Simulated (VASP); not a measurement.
Write the native input for VASP 6.6.1 that does the following.

```
Task                   : electric field gradients
Functional             : PBEsol
Potentials or basis    : VASP PAW PBE potentials, release 64 (Ti_sv, B)
Cutoff                 : 520 eV
k mesh                 : 15 × 15 × 13
Occupations            : fermi-dirac, width 0.08 eV
Spin                   : no spin polarisation
Dipole correction      : no
Further INCAR settings : ALGO = Normal; EDIFF = 1e-08; NBANDS = 16
```

The structure of TiB2 lies in POSCAR:

```
TiB2
1.0
    3.0291982016      0.0000000000      0.0000000000
   -1.5145991008      2.6233625957      0.0000000000
    0.0000000000      0.0000000000      3.2284000000
Ti B
1 2
Direct
    0.0000000000      0.0000000000      0.0000000000
    0.3333333333      0.6666666667      0.5000000000
    0.6666666667      0.3333333333      0.5000000000
```

These files were run (other wordings do the same):

INCAR

```
  PREC = Accurate
  ENCUT = 520
  EDIFF = 1E-8
  ISMEAR = -1
  SIGMA = 0.08
  LREAL = False
  LASPH = True
  NELM = 80
  ALGO = Normal
  ISIF = 2
  LWAVE = False
  LCHARG = False
  GGA = PS
  LEFG = True
  NBANDS = 16
```

KPOINTS

```
regular mesh
0
Gamma
  15 15 13
```

Potentials or basis: VASP PAW PBE potentials, release 64 (Ti_sv, B).

Command:

```console
$ cat potpaw_PBE.64/Ti_sv/POTCAR potpaw_PBE.64/B/POTCAR > POTCAR
$ mpirun -np 1 vasp_std > vasp.out
```

Results of the run:

The pressure is -4.8 GPa and the band gap on the k mesh is zero (bands 9 and 10 overlap by 0.46 eV). The largest electric field gradient by atom is Ti +18.7; B +4.7 V/Å².

Caveat: the cell stands under tension; without QUAD_EFG the Cq values of the log hold for a quadrupole moment of 1 mb, not for the nuclei; the PAW data sets were made with another functional, which shifts forces and pressure a little.

Run time: 45 s on 1 thread of Intel(R) Xeon(R) Platinum 8488C (Sapphire Rapids) (shared host), peak memory 0.19 GiB.
